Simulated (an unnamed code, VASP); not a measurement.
**One calculation of TlB, two programs**

POSCAR

```
TlB
1.0
   -2.1374878100      2.1374878100      2.3428653300
    2.1374878100     -2.1374878100      2.3428653300
    2.1374878100      2.1374878100     -2.3428653300
Tl B
1 1
Direct
    0.5000000000      0.5000000000      0.0000000000
    0.0000000000      0.0000000000      0.0000000000
```

Contents of INCAR.step1:

```
SYSTEM = TlB
  ALGO = Normal
  EDIFF = 1E-5
  ENCUT = 550
  GGA = PE
  GGA_COMPAT = .FALSE.
  ISMEAR = -1
  LASPH = .TRUE.
  LCHARG = .FALSE.
  LNONCOLLINEAR = .TRUE.
  LREAL = .FALSE.
  LSORBIT = .TRUE.
  LWAVE = .TRUE.
  MAGMOM = 0 0 0 0 0 0
  NBANDS = 28
  NELM = 200
  PREC = Accurate
  SIGMA = 0.05
```

The input INCAR.step2:

```
SYSTEM = TlB
  ALGO = Normal
  EDIFF = 1E-6
  ENCUT = 550
  GGA_COMPAT = .FALSE.
  ISIF = 2
  ISMEAR = -1
  ISTART = 1
  LASPH = .TRUE.
  LCHARG = .TRUE.
  LMIXTAU = .TRUE.
  LNONCOLLINEAR = .TRUE.
  LORBIT = 11
  LORBMOM = .TRUE.
  LREAL = .FALSE.
  LSORBIT = .TRUE.
  LVHAR = .TRUE.
  LWAVE = .FALSE.
  MAGMOM = 0 0 0 0 0 0
  METAGGA = R2SCAN
  NBANDS = 28
  NELM = 200
  PREC = Accurate
  SIGMA = 0.05
```

File KPOINTS:

```
k-points
0
G
  7 7 7
  0 0 0
```

File input.yaml:

```yaml
crystal:
  lattice:
    - [-2.13748781, 2.13748781, 2.34286533]
    - [2.13748781, -2.13748781, 2.34286533]
    - [2.13748781, 2.13748781, -2.34286533]
  atoms:
    - { symbol: Tl, position: [0.5, 0.5, 0.0] }
    - { symbol: B, position: [0.0, 0.0, 0.0] }
hamiltonian:
  xc: r2scan
  pseudopotentials: { kind: paw_fr }
magnetization:
  noncollinear: true
  spin_orbit: true
kpoints:
  mp_grid: { grid: [7, 7, 7] }
  band_path:
    path:
      - [[0.0, 0.0, 0.0], [0.0, 0.0, 0.5], [-0.4161813803, 0.4161813803, 0.5], [-0.4580906902, 0.4580906902, 0.4580906902], [0.0, 0.0, 0.0], [0.5, 0.5, -0.5], [0.4580906902, 0.5419093098, -0.4580906902], [0.0, 0.5, 0.0], [0.25, 0.25, 0.25], [0.5, 0.5, -0.4161813803], [0.5, 0.5, -0.5]]
      - [[0.0, 0.0, 0.5], [0.25, 0.25, 0.25]]
    npoints: 14
scf:
  occupations: { method: fermi_dirac, width: 0.05 }
  n_extra_bands: 6
output:
  forces: true
  stress: true
  eigenvalues: true
  fatbands: false
```

Alike in both runs: functional r2SCAN; k mesh 7 × 7 × 7; occupations fermi-dirac, width 0.05 eV; non-collinear spin, spin-orbit coupling.

|  | VASP | unnamed code |
| --- | --- | --- |
| version | VASP 6.6.1 | unnamed code |
| potentials or method | VASP PAW PBE potentials, release 64 (Tl_d, B) | unnamed-code PAW |
| plane-wave cutoff (eV) | 550 | 500 |
| valence electrons in the cell | 16 | 16 |
| task | single point | band structure |

VASP gave:

| Quantity | Value |
| --- | --- |
| pressure (GPa) | -6.2 |
| traceless stress, the component that is largest in VASP (GPa) | -0.01 |

Task: Which values does the unnamed code return?

Result: Pressure (GPa): -6.4; traceless stress, the component that is largest in VASP (GPa): -0.29.

VASP's potentials were made for PBE, not for r2SCAN. With one functional, cell and mesh, what is left measures potentials, basis and numerics.

Time and hardware:

|  | VASP | unnamed code |
| --- | --- | --- |
| wall time | not given | 17 s |
| run on | 1 core | 2 threads |
| processor | virtual AMD Turin | Intel Xeon Platinum 8259CL (Skylake/Cascade Lake) |
| launch command | `mpirun -np 1 vasp_ncl > vasp.out` | `dft run input.yaml --threads 2 --pin off --max-ram 5632MiB --backend cpu --events-out ev --progress --plain --runs-dir out` |

Each run was timed once on a host shared with other jobs, which can slow it. A run may also have computed things that aren't shown. The unnamed code was a development build. These times show the scale of the cost.
